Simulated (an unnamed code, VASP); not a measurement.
BaH2 in VASP and in the unnamed code

```
CELL_PARAMETERS angstrom
4.46203 0.00000 0.00000
-2.23101 3.86423 0.00000
0.00000 0.00000 6.05529
ATOMIC_POSITIONS crystal
Ba 0.66667 0.33333 0.75000
Ba 0.33333 0.66667 0.25000
H 0.33333 0.66667 0.75000
H 0.66667 0.33333 0.25000
H 0.00000 0.00000 0.50000
H 0.00000 0.00000 0.00000
```

Alike in both runs: task relaxation of cell and atoms; functional PBEsol; k mesh 9 × 9 × 6; occupations gaussian, width 0.02 eV; no spin polarisation.

```csv
,VASP,unnamed code
version,VASP 6.6.1,unnamed code
potentials or method,"VASP PAW PBE potentials, release 64 (Ba_sv, H)","scalar-relativistic, plane waves, PAW"
plane-wave cutoff (eV),600,420
valence electrons in the cell,24,24
```

|  | VASP | unnamed code | unnamed code less VASP |
| --- | --- | --- | --- |
| gap on the k mesh at the Fermi level, each at its own relaxed structure (eV) | 1.51 | 1.69 | +0.178 |
| relaxed volume (Å³/atom) | 16.43 | 16.08 | -0.348 |
| relaxed length of the cell vector where the two differ most in proportion (Å) | 5.856 | 5.796 | -0.0607 |

VASP's potentials were made for PBE, not for PBEsol.

Spin-orbit coupling is off throughout.

How long it took:

|  | VASP | unnamed code |
| --- | --- | --- |
| wall time | not given | 34 s |
| run on | 1 core | 2 threads |
| processor | AMD EPYC 7R13 (Zen 3) | Arm Neoverse N1 |
| launch command | `mpirun -np 1 vasp_std > vasp.out` | `dft run input.yaml --threads 2 --pin off --max-ram 5120MiB --backend cpu --events-out ev --progress --plain --runs-dir out` |

Each time is that of a single run on a host shared with other jobs, which can slow it. The unnamed code's time covers its whole relaxation, of 6 steps. The unnamed code was a development build.
